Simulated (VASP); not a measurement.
## InCuO: single point with PBE

InCuO:

```
In Cu O
1.0
     3.42717    0.00000    0.00000
     0.00000    4.12195    0.00000
     0.00000    0.00000    6.35684
In Cu O
2 2 2
Direct
  0.00000 0.50000 0.17124
  0.50000 0.00000 0.82876
  0.50000 0.50000 0.50961
  0.00000 0.00000 0.49039
  0.50000 0.50000 0.95548
  0.00000 0.00000 0.04452
```

| Quantity | Value |
| --- | --- |
| Program | VASP 6.6.1 |
| Task | single point |
| Functional | PBE |
| Potentials or basis | VASP PAW PBE potentials, release 64 (In_d, Cu, O) |
| Cutoff | 600 eV |
| k mesh | 10 × 8 × 6 |
| Occupations | gaussian, width 0.1 eV |
| Spin | no spin polarisation |
| Dipole correction | no |
| Further INCAR settings | ALGO = Normal; EDIFF = 1e-06; NBANDS = 39 |

```
Pressure               : 0.3 GPa
Largest force          : 0.041 eV/Å
Band gap on the k mesh : zero (bands 30 and 31 overlap by 0.50 eV)
```

Forces on the atoms (eV/Å):
```
In   0.000  0.000  0.041
In   0.000  0.000 -0.041
Cu   0.000  0.000  0.010
Cu   0.000  0.000 -0.010
O    0.000  0.000 -0.023
O    0.000  0.000  0.023
```

Stress tensor (GPa, compression positive):
```
0.40 0.00 0.00
0.00 0.43 0.00
0.00 0.00 0.19
```

Levels at points of the mesh, in eV from the Fermi level:
```tsv
k point	band 27	band 28	band 29	band 30	band 31	band 32	band 33	band 34
(0.00, 0.00, 0.00)	-2.18	-2.13	-1.80	-0.32	1.77	2.09	4.03	5.51
(0.50, 0.00, 0.00)	-2.68	-2.68	-1.99	-1.99	1.73	1.73	5.43	5.43
(0.00, 0.50, 0.00)	-2.64	-2.64	-2.41	-2.41	1.63	1.63	5.08	5.08
(0.50, 0.50, 0.00)	-1.86	-1.86	-1.31	-1.31	0.31	0.31	3.54	3.54
(0.00, 0.00, 0.50)	-2.18	-2.14	-2.05	-1.80	1.71	3.13	4.52	4.91
(0.50, 0.00, 0.50)	-2.41	-2.41	-1.40	-1.40	1.03	1.03	5.10	5.10
(0.00, 0.50, 0.50)	-2.53	-2.53	-2.18	-2.18	0.76	0.76	6.82	6.82
(0.50, 0.50, 0.50)	-2.21	-2.21	-1.19	-1.19	0.99	0.99	2.25	2.25
```

Run time: 13 min on 1 thread of Oxide Virtual Turin-like Processor, on a shared host, peak memory 0.52 GiB.

Caveat: spin-orbit coupling is left out, which moves the levels of the heavy elements. With open d or f shells a metallic result of PBE can be an artefact of self-interaction; +U or a hybrid may open a gap.
